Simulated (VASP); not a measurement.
# TaN (Fm-3m) in VASP: a series of runs

TaN is run at these levels: PBE; tasks: single point.

Everything below comes from runs of VASP 6.6.1. Logs are shortened: lines on timing, memory, paths and dates and some standing lists are left out, and cuts for length are marked.

## 1. The cell of the first run

It takes space group Fm-3m (No. 225, cubic). Conventional cell: a = 4.358 Å, b = 4.358 Å, c = 4.358 Å, α = 90.00°, β = 90.00°, γ = 90.00°. Ta (site symmetry m-3m) has 6 N at 2.18 Å within 2.9 Å. N (site symmetry m-3m) has 6 Ta at 2.18 Å within 2.9 Å.

## 2. Single point, PBE

Contents of INCAR:

```
PREC = Accurate ; ENCUT = 600
EDIFF = 1E-6 ; ISMEAR = 1
SIGMA = 0.1 ; LREAL = False
LASPH = True ; NELM = 120
ALGO = Normal ; ISIF = 2
LWAVE = False ; LCHARG = False
GGA = PE ; NBANDS = 15
GGA_COMPAT = False
```

Contents of KPOINTS:

```
Automatic mesh
0
Gamma
  12 12 12
```

Contents of POSCAR:

```
TaN
1.0
    0.0000000000      2.1790000000      2.1790000000
    2.1790000000      0.0000000000      2.1790000000
    2.1790000000      2.1790000000      0.0000000000
Ta N
1 1
Direct
    0.5000000000      0.5000000000      0.5000000000
    0.0000000000      0.0000000000      0.0000000000
```

Potentials or basis: VASP PAW PBE potentials, release 64 (Ta_pv, N).

On the command line:

```
$ cat potpaw_PBE.64/Ta_pv/POTCAR potpaw_PBE.64/N/POTCAR > POTCAR
$ mpirun -np 1 vasp_std > vasp.out
```

OUTCAR:

```text
PREC = Accurate
   ENCUT = 600
   EDIFF = 1E-6
   ISMEAR = 1
   LREAL = False
   LASPH = True
   NELM = 120
   ISIF = 2
   GGA = PE

 ion  position               nearest neighbor table
   1  0.500  0.500  0.500-   2 2.18   2 2.18   2 2.18   2 2.18   2 2.18   2 2.18
   2  0.000  0.000  0.000-   1 2.18   1 2.18   1 2.18   1 2.18   1 2.18   1 2.18

  LATTYP: Found a face centered cubic cell.
 ALAT       =     4.3580000000

  Lattice vectors:

 A1 = (   0.0000000000,   2.1790000000,   2.1790000000)
 A2 = (   2.1790000000,   0.0000000000,   2.1790000000)
 A3 = (   2.1790000000,   2.1790000000,   0.0000000000)

Analysis of symmetry for initial positions (statically):
=====================================================================
 Subroutine PRICEL returns:
 Original cell was already a primitive cell.

 Routine SETGRP: Setting up the symmetry group for a
 face centered cubic supercell.

 Subroutine GETGRP returns: Found 48 space group operations
 (whereof 48 operations were pure point group operations)
 out of a pool of 48 trial point group operations.

The static configuration has the point symmetry O_h .

Analysis of symmetry for dynamics (positions and initial velocities):
=====================================================================
 Subroutine PRICEL returns:
 Original cell was already a primitive cell.

 Routine SETGRP: Setting up the symmetry group for a
 face centered cubic supercell.

 Subroutine GETGRP returns: Found 48 space group operations
 (whereof 48 operations were pure point group operations)
 out of a pool of 48 trial point group operations.

The dynamic configuration has the point symmetry O_h .

 Subroutine INISYM returns: Found 48 space group operations
 (whereof 48 operations are pure point group operations),
 and found     1 'primitive' translations

----------------------------------------------------------------------------------------

                                     Primitive cell

  volume of cell :      20.6920

  direct lattice vectors                    reciprocal lattice vectors
     0.000000000  2.179000000  2.179000000    -0.229463056  0.229463056  0.229463056
     2.179000000  0.000000000  2.179000000     0.229463056 -0.229463056  0.229463056
     2.179000000  2.179000000  0.000000000     0.229463056  0.229463056 -0.229463056

  length of vectors
     3.081571352  3.081571352  3.081571352     0.397441672  0.397441672  0.397441672

  position of ions in fractional coordinates (direct lattice)
     0.500000000  0.500000000  0.500000000
     0.000000000  0.000000000  0.000000000

  ion indices of the primitive-cell ions
   primitive index   ion index
                 1           1
                 2           2

----------------------------------------------------------------------------------------

 KPOINTS: Automatic mesh

Automatic generation of k-mesh.
 Grid dimensions read from file:
 generate k-points for:   12   12   12

 Generating k-lattice:

  Cartesian coordinates                     Fractional coordinates (reciprocal lattice)
    -0.019121921  0.019121921  0.019121921     0.083333333  0.000000000  0.000000000
     0.019121921 -0.019121921  0.019121921     0.000000000  0.083333333  0.000000000
     0.019121921  0.019121921 -0.019121921     0.000000000  0.000000000  0.083333333

  Length of vectors
     0.033120139  0.033120139  0.033120139

  Shift w.r.t. Gamma in fractional coordinates (k-lattice)
     0.000000000  0.000000000  0.000000000

 Subroutine IBZKPT returns following result:
 ===========================================

 Found     72 irreducible k-points:

 Following reciprocal coordinates:
            Coordinates               Weight
  0.000000  0.000000  0.000000      1.000000
  0.083333  0.000000  0.000000      8.000000
  0.166667  0.000000  0.000000      8.000000
  0.250000  0.000000  0.000000      8.000000
  0.333333  0.000000  0.000000      8.000000
  0.416667  0.000000  0.000000      8.000000
[... 16 lines left out ...]
  0.500000  0.166667  0.000000     24.000000
 -0.416667  0.166667  0.000000     24.000000
 [... further k-points ...]
   k-points           NKPTS =     72   k-points in BZ     NKDIM =     72   number of bands    NBANDS=     15
   number of dos      NEDOS =    301   number of ions     NIONS =      2
   total plane-waves  NPLWV =  21952
   dimension x,y,z NGX =    28 NGY =   28 NGZ =   28
   dimension x,y,z NGXF=    56 NGYF=   56 NGZF=   56
   ions per type =               1   1
   NGX,Y,Z   is equivalent  to a cutoff of  15.11, 15.11, 15.11 a.u.
   NGXF,Y,Z  is equivalent  to a cutoff of  30.21, 30.21, 30.21 a.u.
 SYSTEM =  unknown system
   PREC   = accura    normal or accurate (medium, high low for compatibility)
   ISTART =      0    job   : 0-new  1-cont  2-samecut
   ICHARG =      2    charge: 1-file 2-atom 10-const
   ISPIN  =      1    spin polarized calculation?
   LNONCOLLINEAR =      F non collinear calculations
   LSORBIT =      F    spin-orbit coupling
   LASPH  =      T    aspherical Exc in radial PAW
   ENCUT  =  600.0 eV  44.10 Ry    6.64 a.u.   6.15  6.15  6.15*2*pi/ulx,y,z
   NELM   =    120;   NELMIN=  2; NELMDL= -5     # of ELM steps
   EDIFF  = 0.1E-05   stopping-criterion for ELM
   LREAL  =      F    real-space projection
   EDIFFG = 0.1E-04   stopping-criterion for IOM
   NSW    =      0    number of steps for IOM
   IBRION =     -1    ionic relax: 0-MD 1-quasi-New 2-CG
   NFREE  =      0    steps in history (QN), initial steepest desc. (CG)
   ISIF   =      2    stress and relaxation
   ISYM   =      2    0-nonsym 1-usesym 2-fastsym
   POTIM  = 0.5000    time-step for ionic-motion
   TEBEG  =    0.0;   TEEND  =   0.0 temperature during run
   PSTRESS=    0.0 pullay stress
   NELECT =      16.0000    total number of electrons
   NUPDOWN=      -1.0000    fix difference up-down
   EMIN   =  10.00;   EMAX   =-10.00  energy-range for DOS
   EFERMI =   0.00;   METHOD = LEGACY
   ISMEAR =     1;   SIGMA  =   0.10  broadening in eV -4-tet -1-fermi 0-gaus
   EFERMI_NEDOS =   21; number of points for ismear=-14 and -15
   IALGO  =     38    algorithm
   IMIX   =      4    mixing-type and parameters
     AMIX     =   0.40;   BMIX     =  1.00
     AMIX_MAG =   1.60;   BMIX_MAG =  1.00
  volume/ion in A,a.u.               =      10.35        69.82
  Fermi-wavevector in a.u.,A,eV,Ry     =   1.502615  2.839530 30.719922  2.257851
  Thomas-Fermi vector in A             =   2.613832
   LORBIT       =      0    0 simple, 1 ext, 2 COOP (PROOUT), +10 PAW based schemes
   GGA     = PE    functional components
   LHFCALC =     F    Hartree Fock is set to
   AEXX    =    0.0000 exact exchange contribution
   IVDW    =     0    specifies the selected vdW correction
   LEPSILON=     F    determine dielectric tensor
   LRPA    =     F    only Hartree local field effects (RPA)
 non-spin polarized calculation
 Methfessel and Paxton  Order N= 1 SIGMA  =   0.10
  energy-cutoff  :      600.00
  volume of cell :       20.69
 maximum number of plane-waves:       702
 NGX is ok and might be reduce to    28

 number of electron      16.0000001 magnetization

 Free energy of the ion-electron system (eV)
  ---------------------------------------------------
  ext. energy  EPLUGINS =         0.00000000
  ---------------------------------------------------
  free energy    TOTEN  =       -21.78170581 eV

  energy without entropy =      -21.78109270  energy(sigma->0) =      -21.78150144

 E-fermi :   9.8020     XC(G=0): -13.5898

 val. band max:        9.7985860091   @ k =   0.2500   0.0833   0.0000
 cond. band min:       9.8240422316   @ k =  -0.2500   0.4167   0.1667
 fundamental gap:      0.0254562225
 Fermi energy:         9.8019592706

 k-point     1 :       0.0000    0.0000    0.0000
  band No.  band energies     occupation
      1     -25.8646      2.00000
      2     -25.8646      2.00000
      3     -25.8646      2.00000
      4      -9.2342      2.00000
      5       5.9505      2.00000
      6       5.9505      2.00000
      7       5.9505      2.00000
      8       7.6767      2.00000
      9       7.6767      2.00000
     10       7.6767      2.00000
     11       9.9297     -0.07013
     12       9.9297     -0.07013
     13      11.6154     -0.00000
     14      19.2756      0.00000
     15      22.2858      0.00000

 k-point     2 :       0.0833    0.0000    0.0000
  band No.  band energies     occupation
      1     -25.9334      2.00000
      2     -25.8707      2.00000
      3     -25.8707      2.00000
      4      -9.0569      2.00000
      5       5.1084      2.00000
      6       5.3736      2.00000
      7       5.3736      2.00000
      8       7.9481      2.00000
      9       7.9481      2.00000
     10       8.0331      2.00000
     11      10.6198     -0.00000
     12      10.6198     -0.00000
     13      12.1131      0.00000
     14      19.8119      0.00000
     15      22.2856      0.00000

 k-point     3 :       0.1667    0.0000    0.0000
  band No.  band energies     occupation
      1     -26.1167      2.00000
      2     -25.8873      2.00000
      3     -25.8873      2.00000
      4      -8.5602      2.00000
      5       3.5918      2.00000
      6       4.3478      2.00000
      7       4.3478      2.00000
      8       8.4960      2.00000
      9       8.5659      2.00000
     10       8.5659      2.00000
     11      12.1428      0.00000
     12      12.1428      0.00000
     13      13.2616      0.00000
     14      21.1921      0.00000
     15      22.2852      0.00000

 k-point     4 :       0.2500    0.0000    0.0000
  band No.  band energies     occupation
      1     -26.3571      2.00000
      2     -25.9099      2.00000
      3     -25.9099      2.00000
      4      -7.8392      2.00000
      5       2.0385      2.00000
      6       3.4000      2.00000
      7       3.4000      2.00000
      8       9.0707      2.00000
      9       9.4540      2.00001
     10       9.4540      2.00001
     11      13.9187      0.00000
     12      13.9187      0.00000
     13      14.4581      0.00000
     14      22.2677      0.00000
     15      22.4832      0.00000
[... 307 lines left out ...]
 k-point    22 :       0.4167    0.1667    0.0000
  band No.  band energies     occupation
      1     -26.6037      2.00000
      2     -26.0466      2.00000
      3     -26.0172      2.00000
      4      -6.9921      2.00000
      5       0.6833      2.00000
      6       2.6671      2.00000
      7       3.2046      2.00000
      8       8.0970      2.00000
      9      12.0550      0.00000
     10      12.1492      0.00000
     11      14.5137      0.00000
     12      14.7103      0.00000
     13      17.9506      0.00000
     14      21.2063      0.00000
     15      22.3073      0.00000

 k-point    23 :       0.5000    0.1667    0.0000
  band No.  band energies     occupation
      1     -26.7011      2.00000
      2     -26.0917      2.00000
      3     -26.0112      2.00000
      4      -6.6011      2.00000
      5       0.2194      2.00000
      6       2.4145      2.00000
      7       2.6805      2.00000
      8       9.2674      2.00000
      9      12.1627      0.00000
     10      12.1930      0.00000
     11      15.2734      0.00000
     12      16.1529      0.00000
     13      17.9543      0.00000
     14      20.4961      0.00000
     15      22.2998      0.00000

 k-point    24 :      -0.4167    0.1667    0.0000
  band No.  band energies     occupation
      1     -26.7110      2.00000
      2     -26.1234      2.00000
      3     -25.9887      2.00000
      4      -6.4704      2.00000
      5       0.0208      2.00000
      6       2.3877      2.00000
      7       2.5109      2.00000
      8      10.5264     -0.00000
      9      11.4431     -0.00000
     10      11.6129     -0.00000
     11      15.1909      0.00000
     12      17.4121      0.00000
     13      17.4967      0.00000
     14      20.8165      0.00000
     15      22.2997      0.00000

 [... further k-points ...]

------------------------ aborting loop because EDIFF is reached ----------------------------------------

  FORCE on cell =-STRESS in cart. coord.  units (eV):
  Direction    XX          YY          ZZ          XY          YZ          ZX
  --------------------------------------------------------------------------------------
  -------------------------------------------------------------------------------------
  Total        1.9924341      1.9924341      1.9924341      0.0000000     -0.0000000      0.0000000
  in kB      154.2740423    154.2740423    154.2740423      0.0000000     -0.0000000      0.0000000
  external PRESSURE =     154.2740423 kB  Pullay stress =       0.0000000 kB

 VOLUME and BASIS-vectors are now :
 -----------------------------------------------------------------------------
  energy-cutoff  :      600.00
  volume of cell :       20.69
      direct lattice vectors                 reciprocal lattice vectors
     0.000000000  2.179000000  2.179000000    -0.229463056  0.229463056  0.229463056
     2.179000000  0.000000000  2.179000000     0.229463056 -0.229463056  0.229463056
     2.179000000  2.179000000  0.000000000     0.229463056  0.229463056 -0.229463056

 POSITION                                       TOTAL-FORCE (eV/Angst)
 -----------------------------------------------------------------------------------
      2.17900      2.17900      2.17900         0.000000      0.000000      0.000000
      0.00000      0.00000      0.00000        -0.000000     -0.000000     -0.000000
 -----------------------------------------------------------------------------------
    total drift:                                0.000000      0.000000      0.000000

  FREE ENERGIE OF THE ION-ELECTRON SYSTEM (eV)
  ---------------------------------------------------
  free  energy   TOTEN  =       -21.7817058085 eV

  energy  without entropy=      -21.7810926992  energy(sigma->0) =      -21.78150144
```

Run time: 29 s. Hardware: 1 thread of Intel Xeon 8481C, shared host; peak memory 0.18 GiB.

What came out:

```
Free energy            : -21.7817 eV
Pressure               : 15.4 GPa
Band gap on the k mesh : zero (bands 8 and 9 overlap by 4.17 eV)
```

Levels at points of the mesh, in eV from the Fermi level:
```tsv
k point	band 6	band 7	band 8	band 9	band 10	band 11
(0.00, 0.00, 0.00)	-3.85	-3.85	-2.13	-2.13	-2.13	0.13
(0.50, 0.00, 0.00)	-7.73	-7.73	2.05	2.05	2.14	3.97
(0.50, 0.50, 0.00)	-5.60	-4.65	-4.65	2.26	3.76	3.76
```

Caveat: the cell stands under pressure; spin-orbit coupling is left out, which moves the levels of the heavy elements.

## 3. Single point, PBE

Contents of INCAR:

```
SYSTEM = TaN
  PREC = Accurate
  ENCUT = 600
  EDIFF = 1E-6
  ISMEAR = 1
  SIGMA = 0.1
  LREAL = .False.
  LASPH = .True.
  NELM = 120
  ALGO = Normal
  ISIF = 2
  LWAVE = .False.
  LCHARG = .False.
  GGA = PE
  NBANDS = 15
  GGA_COMPAT = .False.
```

Contents of KPOINTS:

```
regular mesh
0
Gamma
  12 12 12
  0 0 0
```

POSCAR is that of step 2.

Potentials or basis: VASP PAW PBE potentials, release 64 (Ta_pv, N).

On the command line:

```
$ cat potpaw_PBE.64/Ta_pv/POTCAR potpaw_PBE.64/N/POTCAR > POTCAR
$ mpirun -np 1 vasp_std > vasp.out
```

OUTCAR:

```text
SYSTEM = TaN
   PREC = Accurate
   ENCUT = 600
   EDIFF = 1E-6
   ISMEAR = 1
   LREAL = .False.
   LASPH = .True.
   NELM = 120
   ISIF = 2
   GGA = PE

 ion  position               nearest neighbor table
   1  0.500  0.500  0.500-   2 2.18   2 2.18   2 2.18   2 2.18   2 2.18   2 2.18
   2  0.000  0.000  0.000-   1 2.18   1 2.18   1 2.18   1 2.18   1 2.18   1 2.18

  LATTYP: Found a face centered cubic cell.
 ALAT       =     4.3580000000

  Lattice vectors:

 A1 = (   0.0000000000,   2.1790000000,   2.1790000000)
 A2 = (   2.1790000000,   0.0000000000,   2.1790000000)
 A3 = (   2.1790000000,   2.1790000000,   0.0000000000)

Analysis of symmetry for initial positions (statically):
=====================================================================
 Subroutine PRICEL returns:
 Original cell was already a primitive cell.

 Routine SETGRP: Setting up the symmetry group for a
 face centered cubic supercell.

 Subroutine GETGRP returns: Found 48 space group operations
 (whereof 48 operations were pure point group operations)
 out of a pool of 48 trial point group operations.

The static configuration has the point symmetry O_h .

Analysis of symmetry for dynamics (positions and initial velocities):
[... 180 lines left out ...]
     12       9.9297     -0.07013
     13      11.6154     -0.00000
     14      19.2756      0.00000
[... 401 lines left out ...]
      2     -26.1234      2.00000
      3     -25.9887      2.00000
      4      -6.4704      2.00000
      5       0.0208      2.00000
      6       2.3877      2.00000
      7       2.5109      2.00000
      8      10.5264     -0.00000
      9      11.4431     -0.00000
     10      11.6129     -0.00000
     11      15.1909      0.00000
     12      17.4121      0.00000
     13      17.4967      0.00000
     14      20.8165      0.00000
     15      22.2997      0.00000

 [... further k-points ...]

------------------------ aborting loop because EDIFF is reached ----------------------------------------

  FORCE on cell =-STRESS in cart. coord.  units (eV):
  Direction    XX          YY          ZZ          XY          YZ          ZX
  --------------------------------------------------------------------------------------
  -------------------------------------------------------------------------------------
  Total        1.9924341      1.9924341      1.9924341      0.0000000     -0.0000000      0.0000000
  in kB      154.2740423    154.2740423    154.2740423      0.0000000     -0.0000000      0.0000000
  external PRESSURE =     154.2740423 kB  Pullay stress =       0.0000000 kB

 VOLUME and BASIS-vectors are now :
 -----------------------------------------------------------------------------
  energy-cutoff  :      600.00
  volume of cell :       20.69
      direct lattice vectors                 reciprocal lattice vectors
     0.000000000  2.179000000  2.179000000    -0.229463056  0.229463056  0.229463056
     2.179000000  0.000000000  2.179000000     0.229463056 -0.229463056  0.229463056
     2.179000000  2.179000000  0.000000000     0.229463056  0.229463056 -0.229463056

 POSITION                                       TOTAL-FORCE (eV/Angst)
 -----------------------------------------------------------------------------------
      2.17900      2.17900      2.17900         0.000000      0.000000      0.000000
      0.00000      0.00000      0.00000        -0.000000     -0.000000     -0.000000
 -----------------------------------------------------------------------------------
    total drift:                                0.000000      0.000000      0.000000

  FREE ENERGIE OF THE ION-ELECTRON SYSTEM (eV)
  ---------------------------------------------------
  free  energy   TOTEN  =       -21.7817058085 eV

  energy  without entropy=      -21.7810926992  energy(sigma->0) =      -21.78150144
```

OSZICAR:

```text
N       E                     dE             d eps       ncg     rms          rms(c)
DAV:   1     0.991875208780E+02    0.99188E+02   -0.95950E+03  2160   0.126E+03
DAV:   2    -0.216548170329E+02   -0.12084E+03   -0.11360E+03  2643   0.334E+02
DAV:   3    -0.248080269487E+02   -0.31532E+01   -0.31311E+01  2475   0.512E+01
DAV:   4    -0.248211292617E+02   -0.13102E-01   -0.13100E-01  2741   0.342E+00
DAV:   5    -0.248212167731E+02   -0.87511E-04   -0.87507E-04  2489   0.254E-01    0.255E+01
DAV:   6    -0.218553829330E+02    0.29658E+01   -0.54771E+00  2697   0.274E+01    0.105E+01
DAV:   7    -0.218145779048E+02    0.40805E-01   -0.62497E-01  2440   0.635E+00    0.738E+00
DAV:   8    -0.217896415300E+02    0.24936E-01   -0.14114E-01  2545   0.327E+00    0.196E+00
DAV:   9    -0.217817680192E+02    0.78735E-02   -0.20491E-02  2468   0.123E+00    0.333E-01
DAV:  10    -0.217817728631E+02   -0.48438E-05   -0.15782E-03  2559   0.416E-01    0.919E-02
DAV:  11    -0.217817071028E+02    0.65760E-04   -0.12151E-04  2412   0.131E-01    0.271E-02
DAV:  12    -0.217817062116E+02    0.89117E-06   -0.10984E-05  2538   0.325E-02    0.365E-03
DAV:  13    -0.217817058085E+02    0.40311E-06   -0.29216E-07  1444   0.484E-03
   1 F= -.21781706E+02 E0= -.21781501E+02  d E =-.613109E-03
```

stdout:

```text
POSCAR found type information on POSCAR TaN
 POSCAR found :  2 types and       2 ions
 scaLAPACK will be used
 LDA part: xc-table for (Slater+PW92), standard interpolation
 POSCAR, INCAR and KPOINTS ok, starting setup
 FFT: planning ... GRIDC
 FFT: planning ... GRID_SOFT
 FFT: planning ... GRID
 WAVECAR not read
 entering main loop
```

Wall time 29 s (1 thread of Intel Xeon 8481C, shared host); peak memory 0.18 GiB.

What came out:

| Property | Result |
| --- | --- |
| Free energy | -21.7817 eV |
| Pressure | 15.4 GPa |
| Band gap on the k mesh | zero (bands 8 and 9 overlap by 4.17 eV) |

Caveat: the cell stands under pressure; spin-orbit coupling is left out, which moves the levels of the heavy elements.

The gap in the log of VASP goes by the Fermi energy; the results here count the filled bands.